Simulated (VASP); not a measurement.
# Ir (P6_3/mmc) in VASP: further runs

Ir is run at these levels: PBE; tasks: single point, relaxation of cell and atoms.

All numbers are computed with VASP 6.6.1; they aren't measurements. Logs are shortened: lines on timing, memory, paths and dates and some standing lists are left out, and cuts for length are marked.

## 1. The cell of the first run

The structure is hexagonal, space group P6_3/mmc (No. 194). Conventional cell: a = 2.748 Å, b = 2.748 Å, c = 4.453 Å, α = 90.00°, β = 90.00°, γ = 120.00°. Ir (site symmetry -6m2) has 12 Ir at 2.73 to 2.75 Å within 3.6 Å.

## 2. Single point, PBE

Input file INCAR:

```
SYSTEM = Ir
PREC = Accurate ; ENCUT = 520
EDIFF = 1E-7 ; ISMEAR = 0
SIGMA = 0.1 ; LREAL = .FALSE.
LASPH = .TRUE. ; NELM = 80
ALGO = Normal ; ISIF = 2
LWAVE = .FALSE. ; LCHARG = .FALSE.
GGA = PE ; NBANDS = 16
```

Input file KPOINTS:

```
regular mesh
0
G
  18 18 10
  0 0 0
```

Input file POSCAR:

```
Ir
1.0
    2.7480958679      0.0000000000      0.0000000000
   -1.3740479339      2.3799208336      0.0000000000
    0.0000000000      0.0000000000      4.4532263859
Ir
2
Direct
    0.6666666667      0.3333333333      0.7500000000
    0.3333333333      0.6666666667      0.2500000000
```

Potentials or basis: VASP PAW PBE potentials, release 64 (Ir).

Started as:

```bash
$ cat potpaw_PBE.64/Ir/POTCAR > POTCAR
$ mpirun -np 1 vasp_std > vasp.out
```

OUTCAR:

```text
SYSTEM = Ir
   PREC = Accurate
   ENCUT = 520
   EDIFF = 1E-7
   ISMEAR = 0
   LREAL = .FALSE.
   LASPH = .TRUE.
   NELM = 80
   ISIF = 2
   GGA = PE

 ion  position               nearest neighbor table
   1  0.667  0.333  0.750-   2 2.73   2 2.73   2 2.73   2 2.73   2 2.73   2 2.73
   2  0.333  0.667  0.250-   1 2.73   1 2.73   1 2.73   1 2.73   1 2.73   1 2.73

  LATTYP: Found a hexagonal cell.
 ALAT       =     2.7480958679
 C/A-ratio  =     1.6204770867

  Lattice vectors:

 A1 = (   2.7480958679,   0.0000000000,   0.0000000000)
 A2 = (  -1.3740479339,   2.3799208336,   0.0000000000)
 A3 = (   0.0000000000,   0.0000000000,   4.4532263859)

Analysis of symmetry for initial positions (statically):
=====================================================================
 Subroutine PRICEL returns:
 Original cell was already a primitive cell.

 Routine SETGRP: Setting up the symmetry group for a
 hexagonal supercell.

 Subroutine GETGRP returns: Found 24 space group operations
 (whereof 12 operations were pure point group operations)
 out of a pool of 24 trial point group operations.

The static configuration has the point symmetry D_3d.
 The point group associated with its full space group is D_6h.

Analysis of symmetry for dynamics (positions and initial velocities):
=====================================================================
 Subroutine PRICEL returns:
 Original cell was already a primitive cell.

 Routine SETGRP: Setting up the symmetry group for a
 hexagonal supercell.

 Subroutine GETGRP returns: Found 24 space group operations
 (whereof 12 operations were pure point group operations)
 out of a pool of 24 trial point group operations.

The dynamic configuration has the point symmetry D_3d.
 The point group associated with its full space group is D_6h.

 Subroutine INISYM returns: Found 24 space group operations
 (whereof 12 operations are pure point group operations),
 and found     1 'primitive' translations

----------------------------------------------------------------------------------------

                                     Primitive cell

  volume of cell :      29.1252

  direct lattice vectors                    reciprocal lattice vectors
     2.748095868  0.000000000  0.000000000     0.363888324  0.210091022  0.000000000
    -1.374047934  2.379920834  0.000000000     0.000000000  0.420182044  0.000000000
     0.000000000  0.000000000  4.453226386     0.000000000  0.000000000  0.224556291

  length of vectors
     2.748095868  2.748095868  4.453226386     0.420182044  0.420182044  0.224556291

  position of ions in fractional coordinates (direct lattice)
     0.666666667  0.333333333  0.750000000
     0.333333333  0.666666667  0.250000000

  ion indices of the primitive-cell ions
   primitive index   ion index
                 1           1
                 2           2

----------------------------------------------------------------------------------------

 KPOINTS: regular mesh

Automatic generation of k-mesh.
 Grid dimensions read from file:
 generate k-points for:   18   18   10

 Generating k-lattice:

  Cartesian coordinates                     Fractional coordinates (reciprocal lattice)
     0.020216018  0.011671723  0.000000000     0.055555556  0.000000000  0.000000000
     0.000000000  0.023343447  0.000000000     0.000000000  0.055555556  0.000000000
     0.000000000  0.000000000  0.022455629     0.000000000  0.000000000  0.100000000

  Length of vectors
     0.023343447  0.023343447  0.022455629

  Shift w.r.t. Gamma in fractional coordinates (k-lattice)
     0.000000000  0.000000000  0.000000000

 Subroutine IBZKPT returns following result:
 ===========================================

 Found    222 irreducible k-points:

 Following reciprocal coordinates:
            Coordinates               Weight
  0.000000  0.000000  0.000000      1.000000
  0.055556  0.000000  0.000000      6.000000
  0.111111  0.000000  0.000000      6.000000
  0.166667  0.000000  0.000000      6.000000
  0.222222  0.000000  0.000000      6.000000
  0.277778  0.000000  0.000000      6.000000
[... 16 lines left out ...]
  0.333333  0.111111  0.000000     12.000000
  0.388889  0.111111  0.000000     12.000000
 [... further k-points ...]
   k-points           NKPTS =    222   k-points in BZ     NKDIM =    222   number of bands    NBANDS=     16
   number of dos      NEDOS =    301   number of ions     NIONS =      2
   total plane-waves  NPLWV =  14400
   dimension x,y,z NGX =    20 NGY =   20 NGZ =   36
   dimension x,y,z NGXF=    40 NGYF=   40 NGZF=   72
   ions per type =               2
   NGX,Y,Z   is equivalent  to a cutoff of  12.10, 12.10, 13.44 a.u.
   NGXF,Y,Z  is equivalent  to a cutoff of  24.20, 24.20, 26.88 a.u.
 SYSTEM =  Ir
   PREC   = accura    normal or accurate (medium, high low for compatibility)
   ISTART =      0    job   : 0-new  1-cont  2-samecut
   ICHARG =      2    charge: 1-file 2-atom 10-const
   ISPIN  =      1    spin polarized calculation?
   LNONCOLLINEAR =      F non collinear calculations
   LSORBIT =      F    spin-orbit coupling
   LASPH  =      T    aspherical Exc in radial PAW
   ENCUT  =  520.0 eV  38.22 Ry    6.18 a.u.   5.11  5.11  8.28*2*pi/ulx,y,z
   NELM   =     80;   NELMIN=  2; NELMDL= -5     # of ELM steps
   EDIFF  = 0.1E-06   stopping-criterion for ELM
   LREAL  =      F    real-space projection
   EDIFFG = 0.1E-05   stopping-criterion for IOM
   NSW    =      0    number of steps for IOM
   IBRION =     -1    ionic relax: 0-MD 1-quasi-New 2-CG
   NFREE  =      0    steps in history (QN), initial steepest desc. (CG)
   ISIF   =      2    stress and relaxation
   ISYM   =      2    0-nonsym 1-usesym 2-fastsym
   POTIM  = 0.5000    time-step for ionic-motion
   TEBEG  =    0.0;   TEEND  =   0.0 temperature during run
   PSTRESS=    0.0 pullay stress
   NELECT =      18.0000    total number of electrons
   NUPDOWN=      -1.0000    fix difference up-down
   EMIN   =  10.00;   EMAX   =-10.00  energy-range for DOS
   EFERMI =   0.00;   METHOD = LEGACY
   ISMEAR =     0;   SIGMA  =   0.10  broadening in eV -4-tet -1-fermi 0-gaus
   EFERMI_NEDOS =   21; number of points for ismear=-14 and -15
   IALGO  =     38    algorithm
   IMIX   =      4    mixing-type and parameters
     AMIX     =   0.40;   BMIX     =  1.00
     AMIX_MAG =   1.60;   BMIX_MAG =  1.00
  volume/ion in A,a.u.               =      14.56        98.27
  Fermi-wavevector in a.u.,A,eV,Ry     =   1.394470  2.635167 26.457175  1.944547
  Thomas-Fermi vector in A             =   2.518016
   LORBIT       =      0    0 simple, 1 ext, 2 COOP (PROOUT), +10 PAW based schemes
   GGA     = PE    functional components
   LHFCALC =     F    Hartree Fock is set to
   AEXX    =    0.0000 exact exchange contribution
   IVDW    =     0    specifies the selected vdW correction
   LEPSILON=     F    determine dielectric tensor
   LRPA    =     F    only Hartree local field effects (RPA)
 non-spin polarized calculation
 Gauss-broadening in eV      SIGMA  =   0.10
  energy-cutoff  :      520.00
  volume of cell :       29.13
 maximum number of plane-waves:       798
   NGX = 11   NGY = 11   NGZ = 17

 number of electron      18.0000000 magnetization

 Free energy of the ion-electron system (eV)
  ---------------------------------------------------
  ext. energy  EPLUGINS =         0.00000000
  ---------------------------------------------------
  free energy    TOTEN  =       -17.55868581 eV

  energy without entropy =      -17.54808607  energy(sigma->0) =      -17.55338594

 E-fermi :  10.0344     XC(G=0): -13.8159

 val. band max:       10.0298894520   @ k =   0.3889   0.0000   0.0000
 cond. band min:      10.0452137736   @ k =   0.3333   0.0000   0.4000
 fundamental gap:      0.0153243216
 Fermi energy:        10.0343996181

 k-point     1 :       0.0000    0.0000    0.0000
  band No.  band energies     occupation
      1      -0.8996      2.00000
      2       2.1369      2.00000
      3       6.2465      2.00000
      4       6.3412      2.00000
      5       6.3412      2.00000
      6       6.9719      2.00000
[... 8 lines left out ...]
     15      26.4608      0.00000
     16      27.4588      0.00000

 k-point     2 :       0.0556    0.0000    0.0000
  band No.  band energies     occupation
      1      -0.7819      2.00000
      2       2.2421      2.00000
      3       6.0188      2.00000
      4       6.4391      2.00000
      5       6.5442      2.00000
      6       6.9076      2.00000
[... 8 lines left out ...]
     15      26.6162      0.00000
     16      27.6414      0.00000

 k-point     3 :       0.1111    0.0000    0.0000
  band No.  band energies     occupation
      1      -0.4377      2.00000
      2       2.5373      2.00000
      3       5.7052      2.00000
      4       6.6726      2.00000
      5       6.7288      2.00000
      6       6.8831      2.00000
[... 8 lines left out ...]
     15      27.0277      0.00000
     16      27.9613      0.00000

 k-point     4 :       0.1667    0.0000    0.0000
  band No.  band energies     occupation
      1       0.1039      2.00000
      2       2.9473      2.00000
      3       5.3986      2.00000
      4       6.2226      2.00000
      5       6.4505      2.00000
      6       7.1942      2.00000
[... 8 lines left out ...]
     15      27.2843      0.00000
     16      27.6190      0.00000

 k-point     5 :       0.2222    0.0000    0.0000
  band No.  band energies     occupation
      1       0.7862      2.00000
      2       3.2925      2.00000
      3       5.2492      2.00000
      4       5.4069      2.00000
      5       6.2509      2.00000
      6       6.9033      2.00000
[... 8 lines left out ...]
     15      26.4890      0.00000
     16      26.5247      0.00000

 k-point     6 :       0.2778    0.0000    0.0000
  band No.  band energies     occupation
      1       1.5121      2.00000
      2       3.3526      2.00000
      3       4.7031      2.00000
      4       5.3842      2.00000
      5       6.2422      2.00000
      6       6.6263      2.00000
[... 8 lines left out ...]
     15      25.0607      0.00000
     16      25.5358      0.00000

 k-point     7 :       0.3333    0.0000    0.0000
  band No.  band energies     occupation
      1       2.1391      2.00000
      2       3.1886      2.00000
      3       4.1382      2.00000
      4       5.6631      2.00000
      5       6.3886      2.00000
      6       6.5291      2.00000
[... 8 lines left out ...]
     15      23.6882      0.00000
     16      24.7461      0.00000

 k-point     8 :       0.3889    0.0000    0.0000
  band No.  band energies     occupation
      1       2.5410      2.00000
      2       2.9893      2.00000
      3       3.7263      2.00000
      4       6.0471      2.00000
      5       6.2078      2.00000
      6       6.7401      2.00000
[... 8 lines left out ...]
     15      22.5125      0.00000
     16      24.1334      0.00000

 k-point     9 :       0.4444    0.0000    0.0000
  band No.  band energies     occupation
      1       2.7120      2.00000
      2       2.8575      2.00000
      3       3.4759      2.00000
      4       6.0951      2.00000
      5       6.4766      2.00000
      6       6.6358      2.00000
[... 8 lines left out ...]
     15      21.6867      0.00000
     16      21.9498      0.00000
[... 172 lines left out ...]
 k-point    19 :       0.1111    0.1111    0.0000
  band No.  band energies     occupation
      1       0.4197      2.00000
      2       3.2011      2.00000
      3       5.1627      2.00000
      4       5.9236      2.00000
      5       6.4113      2.00000
      6       6.7712      2.00000
[... 8 lines left out ...]
     15      25.8155      0.00000
     16      27.5892      0.00000

 k-point    20 :       0.1667    0.1111    0.0000
  band No.  band energies     occupation
      1       1.0915      2.00000
      2       3.5883      2.00000
      3       4.9104      2.00000
      4       5.2372      2.00000
      5       6.2744      2.00000
      6       6.4653      2.00000
[... 8 lines left out ...]
     15      24.5322      0.00000
     16      26.6225      0.00000

 k-point    21 :       0.2222    0.1111    0.0000
  band No.  band energies     occupation
      1       1.8224      2.00000
      2       3.6964      2.00000
      3       4.6172      2.00000
      4       4.9468      2.00000
      5       6.2316      2.00000
      6       6.2896      2.00000
[... 8 lines left out ...]
     15      23.3179      0.00000
     16      25.7725      0.00000

 k-point    22 :       0.2778    0.1111    0.0000
  band No.  band energies     occupation
      1       2.4714      2.00000
      2       3.5210      2.00000
      3       4.1077      2.00000
      4       5.2511      2.00000
      5       6.0715      2.00000
      6       6.5390      2.00000
[... 8 lines left out ...]
     15      22.0211      0.00000
     16      25.0804      0.00000

 k-point    23 :       0.3333    0.1111    0.0000
  band No.  band energies     occupation
      1       2.8938      2.00000
      2       3.3078      2.00000
      3       3.7313      2.00000
      4       5.6774      2.00000
      5       5.9833      2.00000
      6       6.7762      2.00000
[... 8 lines left out ...]
     15      20.8027      0.00000
     16      24.5595      0.00000

 k-point    24 :       0.3889    0.1111    0.0000
  band No.  band energies     occupation
      1       3.0729      2.00000
      2       3.1681      2.00000
      3       3.5009      2.00000
      4       5.9535      2.00000
      5       6.1123      2.00000
      6       6.5916      2.00000
[... 8 lines left out ...]
     15      20.3921      0.00000
     16      23.0869      0.00000

 [... further k-points ...]
[... 5 lines left out ...]
  --------------------------------------------------------------------------------------
  -------------------------------------------------------------------------------------
  Total        0.0875527      0.0875527      0.0908074      0.0000000      0.0000000      0.0000000
  in kB        4.8162694      4.8162694      4.9953147      0.0000000      0.0000000      0.0000000
  external PRESSURE =       4.8759512 kB  Pullay stress =       0.0000000 kB

 VOLUME and BASIS-vectors are now :
 -----------------------------------------------------------------------------
  energy-cutoff  :      520.00
  volume of cell :       29.13
      direct lattice vectors                 reciprocal lattice vectors
     2.748095868  0.000000000  0.000000000     0.363888324  0.210091022  0.000000000
    -1.374047934  2.379920834  0.000000000     0.000000000  0.420182044  0.000000000
     0.000000000  0.000000000  4.453226386     0.000000000  0.000000000  0.224556291

 POSITION                                       TOTAL-FORCE (eV/Angst)
 -----------------------------------------------------------------------------------
      1.37405      0.79331      3.33992        -0.000000      0.000000      0.000000
     -0.00000      1.58661      1.11331         0.000000     -0.000000      0.000000
 -----------------------------------------------------------------------------------
    total drift:                                0.000000     -0.000000     -0.000000

  FREE ENERGIE OF THE ION-ELECTRON SYSTEM (eV)
  ---------------------------------------------------
  free  energy   TOTEN  =       -17.5586858115 eV

  energy  without entropy=      -17.5480860702  energy(sigma->0) =      -17.55338594
```

Run time: 1.8 min. Hardware: 1 thread of Intel Xeon Platinum 8375C at 2.90GHz (Ice Lake), shared host; peak memory 0.21 GiB.

Results:

```
Free energy            : -17.5587 eV
Pressure               : 0.5 GPa
Band gap on the k mesh : zero (band 9 reaches 10.95 eV, above the bottom of band 10 at 7.77 eV)
```

Caveat: spin-orbit coupling is left out, which moves the levels of the heavy elements.

## 3. Single point, PBE

Input file INCAR:

```
PREC = Accurate
ENCUT = 520
EDIFF = 1E-6
ISMEAR = 0
SIGMA = 0.1
LREAL = False
LASPH = True
NELM = 80
ALGO = Fast
ISIF = 2
LWAVE = False
LCHARG = False
GGA = PE
NBANDS = 36
```

Input file KPOINTS:

```
Automatic mesh
0
Gamma
  8 9 9
```

Input file POSCAR:

```
Ir
1.0
    0.0000000000      0.0000000000     -4.4559930198
   -4.1211228925     -2.3793314113      0.0000000000
    0.0000000000      4.7586628227      0.0000000000
Ir
6
Direct
    0.2500000000      0.3333333333      0.3333333333
    0.2500000000      0.6666666667      1.0000000000
    0.2500000000      1.0000000000      0.6666666667
    0.7500000000      0.6666666667      0.6666666667
    0.7500000000      1.0000000000      0.3333333333
    0.7500000000      0.3333333333      1.0000000000
```

Potentials or basis: VASP PAW PBE potentials, release 64 (Ir).

Started as:

```bash
$ cat potpaw_PBE.64/Ir/POTCAR > POTCAR
$ mpirun -np 1 vasp_std > vasp.out
```

Run time: 4.9 min. Hardware: 1 thread of Intel Xeon Platinum 8375C at 2.90GHz (Ice Lake), shared host; peak memory 0.29 GiB.

It converged, with:

```
Free energy            : -52.6598 eV
Pressure               : 0.5 GPa
Band gap on the k mesh : zero (band 27 reaches 10.54 eV, above the bottom of band 28 at 9.53 eV)
```

Levels at points of the mesh, in eV from the Fermi level:
```tsv
k point	band 23	band 24	band 25	band 26	band 27	band 28	band 29	band 30	band 31	band 32
(0.00, 0.00, 0.00)	-2.29	-0.75	-0.05	-0.05	-0.05	-0.05	0.25	0.25	0.29	0.29
(0.50, 0.00, 0.00)	-2.31	-2.31	-0.47	-0.47	-0.47	-0.47	0.29	0.29	0.29	0.29
```

Caveat: spin-orbit coupling is left out, which moves the levels of the heavy elements.

## 4. Relaxation of cell and atoms, PBE

Input file INCAR:

```
SYSTEM = Ir
  ALGO = Fast
  EDIFF = 1E-6
  EDIFFG = -0.01
  ENCUT = 600
  GGA = PE
  IBRION = 2
  ISIF = 3
  ISMEAR = 0
  LASPH = .True.
  LCHARG = .False.
  LREAL = .False.
  LWAVE = .False.
  NELM = 60
  NSW = 80
  PREC = Accurate
  SIGMA = 0.1
```

Input file KPOINTS:

```
k-points
0
Gamma
  18 18 10
  0 0 0
```

Input file POSCAR:

```
Ir
1.0
    2.7465747107      0.0000000000      0.0000000000
   -1.3732873553      2.3786034728      0.0000000000
    0.0000000000      0.0000000000      4.4551072425
Ir
2
Direct
    0.6666666667      0.3333333333      0.7500000000
    0.3333333333      0.6666666667      0.2500000000
```

Started as:

```bash
$ cat potpaw_PBE.64/Ir/POTCAR > POTCAR
$ mpirun -np 1 vasp_std > vasp.out
```

Wall time 5.6 min (1 thread of Intel Xeon Platinum 8375C at 2.90GHz (Ice Lake), shared host); peak memory 0.23 GiB.

It converged, with:

- Free energy: -17.5592 eV
- Relaxed volume: 14.59 Å³/atom
- Relaxed cell: a = 2.750 Å, b = 2.750 Å, c = 4.455 Å, α = 90.00°, β = 90.00°, γ = 120.00°
- Space group after relaxing (to 0.05 Å): P6_3/mmc (No. 194)
- Energy gained by relaxing: 0.1 meV/atom
- Ionic steps: 6
- Pressure after relaxing: 0.0 GPa
- Band gap on the k mesh: zero (band 9 reaches 10.92 eV, above the bottom of band 10 at 7.75 eV)

Stress tensor (GPa, compression positive):
```
-0.03  0.00  0.00
 0.00 -0.03  0.00
 0.00  0.00  0.06
```

The path:
```tsv
step	energy change (eV)	largest force (eV/Å)	pressure (GPa)	volume (Å³)
1	0.0000	0.0000	0.69	29.11
2	0.0013	0.0000	-2.36	29.37
3	-0.0002	0.0000	0.01	29.17
4	-0.0002	0.0000	-0.05	29.18
5	-0.0002	0.0000	-0.04	29.18
6	-0.0002	0.0000	0.00	29.17
```

Final structure:
```xyz
2
Lattice="2.7498 0.0000 0.0000 -1.3749 2.3814 0.0000 0.0000 0.0000 4.4549" Properties=species:S:1:pos:R:3 pbc="T T T"
Ir    1.3749    0.7938    3.3412
Ir    0.0000    1.5876    1.1137
```

Levels at points of the mesh, in eV from the Fermi level:
| k point | band 5 | band 6 | band 7 | band 8 | band 9 | band 10 | band 11 | band 12 | band 13 |
| --- | --- | --- | --- | --- | --- | --- | --- | --- | --- |
| (0.00, 0.00, 0.00) | -3.68 | -3.05 | -3.05 | -2.30 | -2.30 | -0.74 | 0.25 | 0.25 | 6.81 |
| (0.50, 0.00, 0.00) | -3.42 | -3.33 | -2.87 | 0.66 | 0.91 | 1.06 | 2.83 | 4.26 | 8.07 |
| (0.00, 0.00, 0.50) | -3.80 | -3.80 | -3.80 | -3.80 | -0.47 | -0.47 | -0.47 | -0.47 | 13.57 |
| (0.50, 0.00, 0.50) | -2.05 | -2.05 | -0.92 | -0.92 | 0.90 | 0.90 | 1.96 | 1.96 | 7.40 |

Caveat: spin-orbit coupling is left out, which moves the levels of the heavy elements.

## 5. The runs side by side

```csv
task,cell,k mesh,cutoff (eV),gap on the mesh (eV),pressure (GPa)
single point,"a = 2.748, b = 2.748, c = 4.453 Å, angles 90.0, 90.0, 120.0°, 2 atoms",18 × 18 × 10,520,none,0.5
single point,"a = 4.456, b = 4.759, c = 4.759 Å, angles 120.0, 90.0, 90.0°, 6 atoms",8 × 9 × 9,520,none,0.5
relaxation of cell and atoms,"relaxed from a = 2.747, b = 2.747, c = 4.455 Å, angles 90.0, 90.0, 120.0°, 2 atoms",18 × 18 × 10,600,none,0.0
```

Alike in all rows: level PBE; potentials or basis VASP PAW PBE potentials, release 64 (Ir); no spin polarisation; smearing gaussian 0.1 eV.

Caveats: spin-orbit coupling is left out, which moves the levels of the heavy elements.

Total energies depend on the potentials used, so only differences within one code and one set of settings carry meaning.
